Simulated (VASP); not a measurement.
Write the native input for VASP 6.6.1 that does the following.

| Item | Value |
| --- | --- |
| Task | single point |
| Functional | r2SCAN |
| Potentials or basis | VASP PAW PBE potentials, release 64 (Ru_sv) |
| Cutoff | 620 eV |
| k mesh | 11 × 11 × 11 |
| Occupations | fermi-dirac, width 0.05 eV |
| Spin | collinear spin, ferromagnetic start |
| Starting moments | [1.0, 1.0] μB |
| Dipole correction | no |
| Further INCAR settings | ALGO = Normal; EDIFF = 1e-06; NBANDS = 27 |

The system is Ru.

```
CELL_PARAMETERS angstrom
0.00000 2.66999 2.66999
2.66999 0.00000 2.66999
2.66999 2.66999 0.00000
ATOMIC_POSITIONS crystal
Ru 0.12500 0.12500 0.12500
Ru 0.87500 0.87500 0.87500
```

This isn't the form of Ru at room conditions, which is hcp.

One way to write it, as run:

POSCAR

```
Ru
1.0
    0.0000000000      2.6699874371      2.6699874371
    2.6699874371      0.0000000000      2.6699874371
    2.6699874371      2.6699874371      0.0000000000
Ru
2
Direct
    0.1250000000      0.1250000000      0.1250000000
    0.8750000000      0.8750000000      0.8750000000
```

INCAR.step1

```
PREC = Accurate
ENCUT = 620
ISMEAR = -1
SIGMA = 0.05
LREAL = False
LASPH = True
NELM = 200
ISPIN = 2
MAGMOM = 1 1
LMAXMIX = 4
NBANDS = 27
GGA = PE
ALGO = Normal
EDIFF = 1E-5
LWAVE = True
LCHARG = False
GGA_COMPAT = False
```

INCAR.step2

```
PREC = Accurate
ENCUT = 620
EDIFF = 1E-6
ISMEAR = -1
SIGMA = 0.05
LREAL = False
LASPH = True
NELM = 200
ALGO = Normal
ISIF = 2
LWAVE = False
LCHARG = True
ISPIN = 2
MAGMOM = 1 1
LORBIT = 11
LMAXMIX = 4
METAGGA = R2SCAN
LMIXTAU = True
LELF = True
LVHAR = True
NBANDS = 27
ISTART = 1
GGA_COMPAT = False
```

KPOINTS

```
Automatic mesh
0
Gamma
  11 11 11
```

Potentials or basis: VASP PAW PBE potentials, release 64 (Ru_sv).

The run is started by

```console
$ cat potpaw_PBE.64/Ru_sv/POTCAR > POTCAR
$ cp INCAR.step1 INCAR
$ mpirun -np 1 vasp_std > vasp.out
$ cp INCAR.step2 INCAR
$ mpirun -np 1 vasp_std > vasp.out
```

It gave:

```json
{
 "Pressure": "8.1 GPa",
 "Band gap on the k mesh": "zero (filled and empty bands overlap)",
 "Net moment": "0.00 μB per cell",
 "Valence electrons inside the program's atomic spheres": "Ru 13.82"
}
```

Caveat: the cell stands under pressure; the PAW data sets were made with another functional, which shifts forces and pressure a little.

Wall time 5.8 min on 1 thread of AMD EPYC 9R45 96-Core Processor (Zen 5), with other jobs on the host, peak memory 0.24 GiB.
